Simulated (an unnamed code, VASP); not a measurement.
**Two plane-wave programs on PbO**

The input INCAR:

```
SYSTEM = PbO
  ALGO = Normal
  EDIFF = 1E-6
  ENCUT = 1340
  GGA = CA
  GGA_COMPAT = .FALSE.
  ISIF = 2
  ISMEAR = 0
  LASPH = .TRUE.
  LCHARG = .FALSE.
  LREAL = .FALSE.
  LWAVE = .FALSE.
  NBANDS = 28
  NELM = 120
  PREC = Accurate
  SIGMA = 0.01
```

KPOINTS

```
k-points
0
G
  6 6 6
  0 0 0
```

POSCAR

```
PbO
1.0
    3.9804038208      0.0000000000      0.0000000000
    0.0000000000      3.9804038208      0.0000000000
    0.0000000000      0.0000000000      5.0009105968
Pb O
2 2
Direct
    0.0000000000      0.5000000000      0.2366326960
    0.5000000000      0.0000000000      0.7633673040
    0.0000000000      0.0000000000      0.0000000000
    0.5000000000      0.5000000000      0.0000000000
```

Input for the unnamed code:

```yaml
crystal:
  lattice:
    - [3.9804038208, 0.0, 0.0]
    - [0.0, 3.9804038208, 0.0]
    - [0.0, 0.0, 5.0009105968]
  atoms:
    - { symbol: Pb, position: [0.0, 0.5, 0.236632696] }
    - { symbol: Pb, position: [0.5, 0.0, 0.763367304] }
    - { symbol: O, position: [0.0, 0.0, 0.0] }
    - { symbol: O, position: [0.5, 0.5, 0.0] }
kpoints:
  mp_grid: { grid: [6, 6, 6] }
  band_path:
    path:
      - [0.0, 0.0, 0.0]
      - [0.0, 0.5, 0.0]
      - [0.5, 0.5, 0.0]
      - [0.0, 0.0, 0.5]
      - [0.0, 0.5, 0.5]
      - [0.5, 0.5, 0.5]
      - [0.0, 0.1, 0.0]
    npoints: 1
hamiltonian:
  xc: lda
scf:
  occupations: { method: fixed }
  n_extra_bands: 5
output:
  forces: true
  stress: true
  eigenvalues: true
```

Alike in both runs: task single point; functional LDA; k mesh 6 × 6 × 6; no spin polarisation.

```csv
,VASP,unnamed code
version,VASP 6.6.1,unnamed code
potentials or method,"VASP PAW LDA potentials, release 64 (Pb_d, O_h)","plane waves, PAW"
plane-wave cutoff (eV),1340,420
occupations,"gaussian, width 0.01 eV",fixed
valence electrons in the cell,40,40
```

|  | VASP | unnamed code | unnamed code less VASP |
| --- | --- | --- | --- |
| gap on the k mesh at the Fermi level (eV) | 1.18 | 1.20 | +0.019 |
| pressure (GPa) | -2.0 | -2.2 | -0.18 |
| traceless stress, the component that is largest in VASP (GPa) | 0.37 | 0.36 | -0.008 |
| rms of the force components (eV/Å) | 0.078 | 0.104 | +0.0258 |

LDA's correlation is that of Perdew and Zunger in VASP and of Perdew and Wang (1992) in the unnamed code. Atom by atom the forces differ by 0.026 eV/Å (rms over components).

Spin-orbit coupling is off throughout.

Run times:

- unnamed code: 6.1 s of wall time on 2 threads (processor not recorded), started by `dft run input.yaml --threads 2 --pin off --max-ram 2211MiB --backend cpu --events-out ev --progress --plain --runs-dir out`.

Each run was timed once on a host shared with other jobs, which can slow it. A run may also have computed things that aren't shown. The unnamed code was a development build.
